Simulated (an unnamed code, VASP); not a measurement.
Te2Au: VASP beside the unnamed code

```
Te Au
1.0
     3.94676    0.09002    0.00000
     1.87089    3.47632    0.00000
     0.00000    0.00000   23.15209
Te Au
2 1
Direct
  0.33600 0.33600 0.43168
  0.66498 0.66498 0.56832
  0.00049 0.00049 0.50000
```

Alike in both runs: functional PBE; dispersion D3(BJ); k mesh 8 × 8 × 1; occupations gaussian, width 0.05 eV; no spin polarisation.

The unnamed code relaxed the structure, and its values are those at the end. VASP's run is a single point on that final structure, the one shown.

|  | VASP | unnamed code |
| --- | --- | --- |
| version | VASP 6.6.1 | unnamed code |
| potentials or method | VASP PAW PBE potentials, release 64 (Te, Au) | scalar-relativistic, plane waves, PAW |
| plane-wave cutoff (eV) | 400 | 420 |
| valence electrons in the cell | 23 | 51 |

|  | VASP | unnamed code | unnamed code less VASP |
| --- | --- | --- | --- |
| gap on the k mesh at the Fermi level (eV) | none | none | - |
| rms of the force components (eV/Å) | 0.012 | 0.006 | -0.0060 |
| work function, face that differs most (eV) | 4.57 | 4.55 | -0.015 |

A gap of «none» marks a metal or a gap that the smearing closes. VASP's potentials hold 23 valence electrons a cell and the unnamed code's 51, so a difference there can come from the potentials and not from the codes.

Neither program's run includes spin-orbit coupling.

Run times:

|  | VASP | unnamed code |
| --- | --- | --- |
| wall time | not given | 70 s |
| run on | 1 core | 1 thread |
| processor | Intel Xeon 8259CL | Arm Neoverse V1 |
| launch command | `mpirun -np 1 vasp_std > vasp.out` | `dft run input.yaml --threads 1 --pin off --max-ram 2211MiB --backend cpu --events-out ev --progress --plain --runs-dir out` |

Each run was timed once on a host shared with other jobs, which can slow it. The unnamed code's time covers its whole relaxation, of 3 steps. The unnamed code was a development build.
